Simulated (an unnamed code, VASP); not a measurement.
## Two plane-wave programs on Pd

```xyz
3
Lattice="0.0000 1.9362 -1.9362 3.8785 0.0000 0.0000 -1.9393 -3.8754 -1.9392" Properties=species:S:1:pos:R:3 pbc="T T T"
Pd    0.0000   -1.9382   -1.9382
Pd    1.9393   -0.0010   -1.9372
Pd    0.0000    0.0000    0.0000
```

Alike in both runs: functional PBEsol; k mesh 16 × 16 × 16; occupations gaussian, width 0.1 eV; no spin polarisation.

The unnamed code relaxed the structure, and its values are those at the end. VASP's run is a single point on that final structure, the one shown.

|  | VASP | unnamed code |
| --- | --- | --- |
| version | VASP 6.6.1 | unnamed code |
| potentials or method | VASP PAW PBE potentials, release 64 (Pd) | scalar-relativistic, plane waves, PAW |
| plane-wave cutoff (eV) | 500 | 420 |
| valence electrons in the cell | 30 | 54 |

|  | VASP | unnamed code | unnamed code less VASP |
| --- | --- | --- | --- |
| gap on the k mesh at the Fermi level (eV) | none | none | - |
| pressure (GPa) | -0.3 | -0.1 | +0.29 |

VASP's potentials were made for PBE, not for PBEsol. A gap of «none» marks a metal or a gap that the smearing closes. VASP's potentials hold 30 valence electrons a cell and the unnamed code's 54, so a difference there can come from the potentials and not from the codes.

Time and hardware:

- unnamed code: 246 s of wall time on 1 thread of an AMD EPYC (Zen 3), started by `dft run input.yaml --threads 1 --pin off --max-ram 2560MiB --backend cpu --events-out ev --progress --plain --runs-dir out`.

Each time is that of a single run on a host shared with other jobs, which can slow it. The unnamed code's time covers its whole relaxation, of 3 steps. The unnamed code was a development build. These times show the scale of the cost.
